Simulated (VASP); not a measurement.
Set up this calculation in VASP 6.6.1, as the native input.

```
Task                   : single point
Functional             : PBE
Potentials or basis    : VASP PAW PBE potentials, release 64 (Al, In_d, As)
Cutoff                 : 520 eV
k mesh                 : 6 × 6 × 6
Occupations            : gaussian, width 0.1 eV
Spin                   : no spin polarisation
Dipole correction      : no
Further INCAR settings : ALGO = Normal; EDIFF = 1e-07; NBANDS = 41
```

The structure of AlIn3As4 lies in POSCAR:

```
AlIn3As4
1.0
    6.0641743000      0.0000000000      0.0000000000
    0.0000000000      6.0641743000      0.0000000000
    0.0000000000      0.0000000000      6.0641743000
Al In As
1 3 4
Direct
    0.5000000000      0.5000000000      0.5000000000
    0.0000000000      0.0000000000      0.5000000000
    0.0000000000      0.5000000000      0.0000000000
    0.5000000000      0.0000000000      0.0000000000
    0.2610400000      0.2610400000      0.2610400000
    0.2610400000      0.7389600000      0.7389600000
    0.7389600000      0.2610400000      0.7389600000
    0.7389600000      0.7389600000      0.2610400000
```

One way to write it, as run:

INCAR

```
  ALGO = Normal
  EDIFF = 1E-7
  ENCUT = 520
  GGA = PE
  ISIF = 2
  ISMEAR = 0
  LASPH = T
  LCHARG = F
  LREAL = F
  LWAVE = F
  NBANDS = 41
  NELM = 80
  PREC = Accurate
  SIGMA = 0.1
```

KPOINTS

```
k-points
0
Gamma
  6 6 6
```

Potentials or basis: VASP PAW PBE potentials, release 64 (Al, In_d, As).

The run is started by

```bash
$ cat potpaw_PBE.64/Al/POTCAR potpaw_PBE.64/In_d/POTCAR potpaw_PBE.64/As/POTCAR > POTCAR
$ mpirun -np 1 vasp_std > vasp.out
```

It gave:

```
Pressure               : 0.1 GPa
Band gap on the k mesh : 0.03 eV
```

Caveat: semilocal functionals underestimate gaps, and a narrow one can read as zero; spin-orbit coupling is left out, which moves the levels of the heavy elements.

Run time: 2.2 min on 1 thread of AMD EPYC 9R45 96-Core Processor (Zen 5), with other jobs on the host, peak memory 0.38 GiB.
